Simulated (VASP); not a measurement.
Input of a VASP 6.6.1 run:

File INCAR:

```
ALGO = Normal
DIPOL = 0.5 0.5 0.323
EDIFF = 1E-6
ENCUT = 400
GGA = PE
GGA_COMPAT = False
IDIPOL = 3
ISIF = 2
ISMEAR = 1
IVDW = 12
LASPH = True
LCHARG = False
LDIPOL = True
LREAL = False
LWAVE = False
NBANDS = 25
NELM = 120
NELMDL = -8
PREC = Accurate
SIGMA = 0.1
```

KPOINTS

```
k-points
0
Gamma
  15 15 1
```

POSCAR

```
Ti
1.0
    2.8939869543      0.0000000000      0.0000000000
   -1.4469934771      2.5062662207      0.0000000000
    0.0000000000      0.0000000000     28.4769216780
Ti
3
Direct
    0.6666666667      0.3333333333      0.2458130861
    0.3333333333      0.6666666667      0.3213260142
    0.6666666667      0.3333333333      0.4029752599
```

Potentials or basis: VASP PAW PBE potentials, release 64 (Ti_sv).

Command:

```console
$ cat potpaw_PBE.64/Ti_sv/POTCAR > POTCAR
$ mpirun -np 1 vasp_std > vasp.out
```

(1) Predict the largest force.

(2) Estimate the dispersion energy per atom.

(3) Predict the band gap on the k mesh.

Results:

(1) 0.510 eV/Å.

(2) -0.418 eV.

(3) zero (bands 18 and 19 overlap by 0.97 eV).

Run time: the PBE+D3(BJ) single point behind this (3 atoms in its input) took 3.5 min on one MPI rank of Intel Xeon 8481C. The host was shared with other jobs.
